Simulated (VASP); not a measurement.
Write the native input for VASP 6.6.1 that does the following.

* Task: relaxation of cell and atoms
* Functional: LDA
* Potentials or basis: VASP PAW LDA potentials, release 64 (Ag, La)
* Cutoff: 500 eV
* k mesh: 4 × 4 × 4
* Occupations: gaussian, width 0.05 eV
* Spin: no spin polarisation
* Dipole correction: no
* Further INCAR settings: ALGO = Normal; EDIFF = 1e-07; IBRION = 2; EDIFFG = -0.02; NSW = 80; ISIF = 3

The structure of La3Ag lies in POSCAR:

```
La3Ag
1.0
    5.4800000000      0.0000000000      0.0000000000
    0.0000000000      5.4800000000      0.0000000000
    0.0000000000      0.0000000000      5.4800000000
Ag La
1 3
Direct
    0.0000000000      0.0000000000      0.0000000000
    0.5000000000      0.0000000000      0.0000000000
    0.0000000000      0.0000000000      0.5000000000
    0.0000000000      0.5000000000      0.0000000000
```

These files were run (other wordings do the same):

INCAR

```
SYSTEM = La3Ag
PREC = Accurate ; ENCUT = 500
EDIFF = 1E-7 ; ISMEAR = 0
SIGMA = 0.05 ; LREAL = .False.
LASPH = .True. ; NELM = 200
ALGO = Normal ; ISIF = 3
LWAVE = .False. ; LCHARG = .False.
GGA = CA ; IBRION = 2
NSW = 80 ; EDIFFG = -0.02
GGA_COMPAT = .False. ; NELMIN = 4
LMAXMIX = 6
```

KPOINTS

```
regular mesh
0
Gamma
  4 4 4
  0 0 0
```

Potentials or basis: VASP PAW LDA potentials, release 64 (Ag, La).

Run with:

```bash
$ cat potpaw_LDA.64/Ag/POTCAR potpaw_LDA.64/La/POTCAR > POTCAR
$ mpirun -np 1 vasp_std > vasp.out
```

Results of the run:

The relaxed volume is 48.39 Å³/atom and the relaxed cell is a = 5.784 Å, b = 5.784 Å, c = 5.784 Å, α = 90.00°, β = 90.00°, γ = 90.00°. The space group after relaxing (to 0.1 Å) is Pm-3m (No. 221) and the energy gained by relaxing is 137.0 meV/atom. The ionic steps are 3. The pressure after relaxing is 0.0 GPa and the band gap on the k mesh is zero (bands 22 and 23 overlap by 0.35 eV).

Caveat: the volume moved by over 15 % at a fixed basis, so the end points are rough; spin-orbit coupling is left out, which moves the levels of the heavy elements.

Run time: 4.5 min on 1 thread of Intel Xeon 8481C, on a shared host, peak memory 0.23 GiB.
